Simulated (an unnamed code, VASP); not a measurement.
## LiMg3Cl6 in VASP and in the unnamed code

File INCAR:

```
PREC = Accurate
ENCUT = 600
EDIFF = 1E-7
ISMEAR = 0
SIGMA = 0.1
LREAL = F
LASPH = T
NELM = 60
ALGO = Normal
ISIF = 3
LWAVE = F
LCHARG = F
GGA = PE
IBRION = 2
NSW = 100
EDIFFG = -0.01
```

Contents of KPOINTS:

```
regular mesh
0
Gamma
  6 6 6
```

File POSCAR:

```
LiMg3Cl6
1.0
    6.3925115362      0.0000000000      0.0000000000
   -3.1962557681      5.5360773843      0.0000000000
    0.0000000000      0.0000000000      6.7860184229
Li Mg Cl
1 3 6
Direct
    0.0000000000      0.0000000000      0.0000000000
    0.3333333333      0.6666666667      0.0000000000
    0.6666666667      0.3333333333      0.0000000000
    0.0000000000      0.0000000000      0.5000000000
    0.3373732435      0.0000000000      0.2066628899
    0.0000000000      0.3373732435      0.2066628899
    0.6626267565      0.6626267565      0.2066628899
    0.0000000000      0.6626267565      0.7933371101
    0.6626267565      0.0000000000      0.7933371101
    0.3373732435      0.3373732435      0.7933371101
```

Input for the unnamed code:

```yaml
crystal:
  lattice:
    - [6.3925115362, 0.0, 0.0]
    - [-3.1962557681, 5.5360773843, 0.0]
    - [0.0, 0.0, 6.7860184229]
  atoms:
    - { symbol: Li, position: [0.0, 0.0, 0.0] }
    - { symbol: Mg, position: [0.3333333333, 0.6666666667, 0.0] }
    - { symbol: Mg, position: [0.6666666667, 0.3333333333, 0.0] }
    - { symbol: Mg, position: [0.0, 0.0, 0.5] }
    - { symbol: Cl, position: [0.3373732435, 0.0, 0.2066628899] }
    - { symbol: Cl, position: [0.0, 0.3373732435, 0.2066628899] }
    - { symbol: Cl, position: [0.6626267565, 0.6626267565, 0.2066628899] }
    - { symbol: Cl, position: [0.0, 0.6626267565, 0.7933371101] }
    - { symbol: Cl, position: [0.6626267565, 0.0, 0.7933371101] }
    - { symbol: Cl, position: [0.3373732435, 0.3373732435, 0.7933371101] }
basis:
  ecutwfc: 420
kpoints:
  mp_grid: { grid: [6, 6, 6] }
hamiltonian:
  xc: pbe
scf:
  occupations: { method: gaussian, width: 0.1 }
output:
  forces: true
  stress: true
  eigenvalues: true
relax:
  adjacent_minimum: "off"
  f_tol: 0.01
  max_steps: 80
  cell: { stress_tol: 0.05 }
```

Alike in both runs: task relaxation of cell and atoms; functional PBE; k mesh 6 × 6 × 6; occupations gaussian, width 0.1 eV; no spin polarisation.

|  | VASP | unnamed code |
| --- | --- | --- |
| version | VASP 6.6.1 | unnamed code |
| potentials or method | VASP PAW PBE potentials, release 64 (Li_sv, Mg, Cl) | scalar-relativistic, plane waves, PAW |
| plane-wave cutoff (eV) | 600 | 420 |
| valence electrons in the cell | 51 | 75 |

The unnamed code gave:

| Quantity | Value |
| --- | --- |
| gap on the k mesh at the Fermi level, each at its own relaxed structure (eV) | none |
| relaxed volume (Å³/atom) | 24.02 |
| relaxed length of the cell vector where the two differ most in proportion (Å) | 6.786 |

Which values does VASP return?

gap on the k mesh at the Fermi level, each at its own relaxed structure (eV): none; relaxed volume (Å³/atom): 23.95; relaxed length of the cell vector where the two differ most in proportion (Å): 6.779.

A gap of «none» marks a metal or a gap that the smearing closes. VASP's potentials hold 51 valence electrons a cell and the unnamed code's 75, so a difference there can come from the potentials and not from the codes.

Noted on VASP's run: the cutoff is under 1.25 times that of the potentials, so the pressure is a little rough.

Cost of the runs:

- unnamed code: 91 s of wall time on 1 thread of an Arm Neoverse N1, started by `dft run input.yaml --threads 1 --pin off --max-ram 2560MiB --backend cpu --events-out ev --progress --plain --runs-dir out`.

Each time is that of a single run on a shared host, so it is rough. The unnamed code's time covers its whole relaxation, of 2 steps. The unnamed code was a development build. These times show the scale of the cost.
